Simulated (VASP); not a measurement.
Set up this calculation in VASP 6.6.1, as the native input.

| Quantity | Value |
| --- | --- |
| Task | single point |
| Functional | r2SCAN |
| Dispersion | D3(BJ) |
| Potentials or basis | VASP PAW PBE potentials, release 64 (C, O, H) |
| Cutoff | 520 eV |
| k mesh | 1 × 1 × 1 |
| Occupations | fermi-dirac, width 0.05 eV |
| Spin | no spin polarisation |
| Dipole correction | no |
| Further INCAR settings | LREAL = Auto; ALGO = Normal; EDIFF = 1e-06; NBANDS = 66 |

System: H4CO.

```
CELL_PARAMETERS angstrom
8.05483 0.00000 0.00000
0.00000 8.05483 0.00000
0.00000 0.00000 8.05483
ATOMIC_POSITIONS crystal
C 0.38230 0.23446 0.60863
C 0.48923 0.64820 0.25159
C 0.91003 0.22200 0.84026
C 0.48108 0.14098 0.05207
C 0.86307 0.12919 0.34502
C 0.05546 0.71409 0.48728
O 0.46857 0.24950 0.45533
O 0.35840 0.54088 0.30351
O 0.76384 0.19206 0.74468
O 0.56226 0.00917 0.96885
O 0.71750 0.03267 0.37503
O 0.02730 0.62867 0.33529
H 0.25420 0.27410 0.58883
H 0.55186 0.16190 0.44454
H 0.38224 0.10668 0.65482
H 0.43586 0.31477 0.70497
H 0.44712 0.77599 0.26570
H 0.40526 0.43499 0.33828
H 0.60075 0.62998 0.32721
H 0.52168 0.62924 0.12119
H 0.95772 0.10091 0.87634
H 0.72006 0.29672 0.70647
H 0.00425 0.28648 0.76699
H 0.88342 0.29377 0.95228
H 0.43020 0.09317 0.16775
H 0.62419 0.05929 0.87836
H 0.56649 0.24238 0.08390
H 0.37879 0.19323 0.97837
H 0.82241 0.24486 0.28716
H 0.74975 0.92067 0.40110
H 0.92726 0.15934 0.46107
H 0.94778 0.06475 0.26099
H 0.93965 0.71500 0.55840
H 0.13672 0.59114 0.29910
H 0.15131 0.65251 0.56214
H 0.09438 0.84304 0.46661
```

One way to write it, as run:

POSCAR

```
H4CO
1.0
    8.0548320000      0.0000000000      0.0000000000
    0.0000000000      8.0548320000      0.0000000000
    0.0000000000      0.0000000000      8.0548320000
C O H
6 6 24
Direct
    0.3823001987      0.2344631002      0.6086328165
    0.4892318478      0.6482025509      0.2515862292
    0.9100273421      0.2219963336      0.8402578473
    0.4810845182      0.1409790134      0.0520721090
    0.8630708991      0.1291861085      0.3450200467
    0.0554637647      0.7140899276      0.4872786647
    0.4685722121      0.2495039297      0.4553267271
    0.3584011498      0.5408813056      0.3035081253
    0.7638414361      0.1920567221      0.7446835533
    0.5622643080      0.0091729287     -0.0311543070
    0.7175025407      0.0326732946      0.3750271741
    0.0272967180      0.6286690938      0.3352913136
    0.2541988949      0.2741046037      0.5888262248
    0.5518555781      0.1619047584      0.4445410470
    0.3822369922      0.1066760025      0.6548158519
    0.4358575862      0.3147682735      0.7049741770
    0.4471193783      0.7759861490      0.2656971258
    0.4052602665      0.4349890677      0.3382807902
    0.6007456768      0.6299771711      0.3272127354
    0.5216819946      0.6292441553      0.1211871431
    0.9577222199      0.1009054519      0.8763443983
    0.7200601684      0.2967208448      0.7064665664
    1.0042540246      0.2864796211      0.7669857116
    0.8834159790      0.2937684641      0.9522829729
    0.4302046511      0.0931671763      0.1677521783
    0.6241859587      0.0592936137     -0.1216433574
    0.5664926317      0.2423827255      0.0838981472
    0.3787890210      0.1932271827     -0.0216276800
    0.8224087529      0.2448640134      0.2871561753
    0.7497529966     -0.0793275531      0.4010970458
    0.9272581238      0.1593424197      0.4610679480
    0.9477787928      0.0647481902      0.2609886042
   -0.0603484678      0.7149994907      0.5583983801
    0.1367237045      0.5911398920      0.2990999030
    0.1513099403      0.6525115498      0.5621364208
    0.0943819994      0.8430412275      0.4666090907
```

INCAR.step1

```
PREC = Accurate
ENCUT = 520
ISMEAR = -1
SIGMA = 0.05
LREAL = Auto
LASPH = T
NELM = 60
NBANDS = 66
GGA = PE
ALGO = Normal
EDIFF = 1E-4
LWAVE = T
LCHARG = F
```

INCAR.step2

```
PREC = Accurate
ENCUT = 520
EDIFF = 1E-6
ISMEAR = -1
SIGMA = 0.05
LREAL = Auto
LASPH = T
NELM = 60
ALGO = Normal
ISIF = 2
LWAVE = F
LCHARG = F
METAGGA = R2SCAN
LMIXTAU = T
IVDW = 12
VDW_S6 = 1.0
VDW_S8 = 0.78981345
VDW_A1 = 0.49484001
VDW_A2 = 5.73083694
NBANDS = 66
ISTART = 1
```

KPOINTS

```
Automatic mesh
0
Gamma
  1 1 1
```

Potentials or basis: VASP PAW PBE potentials, release 64 (C, O, H).

Run with:

```console
$ cat potpaw_PBE.64/C/POTCAR potpaw_PBE.64/O/POTCAR potpaw_PBE.64/H/POTCAR > POTCAR
$ cp INCAR.step1 INCAR
$ mpirun -np 1 vasp_gam > vasp.out
$ cp INCAR.step2 INCAR
$ mpirun -np 1 vasp_gam > vasp.out
```

It gave:

```json
{
  "Pressure": "-0.3 GPa",
  "Largest force": "0.214 eV/Å",
  "Band gap on the k mesh": "5.04 eV",
  "Dispersion energy per atom": "-0.013 eV"
}
```

Caveat: the k points lie up to 0.78 Å⁻¹ apart; the PAW data sets were made with another functional, which shifts forces and pressure a little.

It took 3.4 min on 1 thread of Intel(R) Xeon(R) Platinum 8488C (Sapphire Rapids) (shared host), peak memory 0.54 GiB.
